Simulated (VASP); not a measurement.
Input of a VASP 6.6.1 run:

The input POSCAR:

```
Ca
1.0
   -2.2736000000      2.2736000000      2.1728000000
    2.2736000000     -2.2736000000      2.1728000000
    2.2736000000      2.2736000000     -2.1728000000
Ca
1
Direct
    0.0000000000      0.0000000000      0.0000000000
```

Contents of INCAR.step1:

```
SYSTEM = Ca
PREC = Accurate ; ENCUT = 520
ISMEAR = 0 ; SIGMA = 0.15
LREAL = .FALSE. ; LASPH = .TRUE.
NELM = 60 ; NBANDS = 11
GGA = PE ; ALGO = Normal
EDIFF = 1E-4 ; LWAVE = .TRUE.
LCHARG = .FALSE.
```

File INCAR.step2:

```
SYSTEM = Ca
PREC = Accurate ; ENCUT = 520
EDIFF = 1E-6 ; ISMEAR = 0
SIGMA = 0.15 ; LREAL = .FALSE.
LASPH = .TRUE. ; NELM = 60
ALGO = Normal ; ISIF = 2
LWAVE = .FALSE. ; LCHARG = .FALSE.
METAGGA = R2SCAN ; LMIXTAU = .TRUE.
NBANDS = 11 ; ISTART = 1
```

KPOINTS

```
Automatic mesh
0
G
  16 16 16
  0 0 0
```

Potentials or basis: VASP PAW PBE potentials, release 64 (Ca_sv).

The run is started by

```sh
$ cat potpaw_PBE.64/Ca_sv/POTCAR > POTCAR
$ cp INCAR.step1 INCAR
$ mpirun -np 1 vasp_std > vasp.out
$ cp INCAR.step2 INCAR
$ mpirun -np 1 vasp_std > vasp.out
```

Q: Predict the pressure.

A: -0.6 GPa.

Q: Predict the band gap on the k mesh.

A: Zero (bands 5 and 6 overlap by 0.66 eV).

Stress tensor (GPa, compression positive):
```
-0.62  0.00  0.00
 0.00 -0.62  0.00
 0.00  0.00 -0.51
```

Caveat: the cell differs from its parent crystal (strain +0.015 along x and y, -0.030 along z); the PAW data sets were made with another functional, which shifts forces and pressure a little.

Timing: the r2SCAN single point behind this took 9.2 min of wall time on one MPI rank of AMD EPYC 7R43 (Zen 3). The host was shared, so the time is rough.
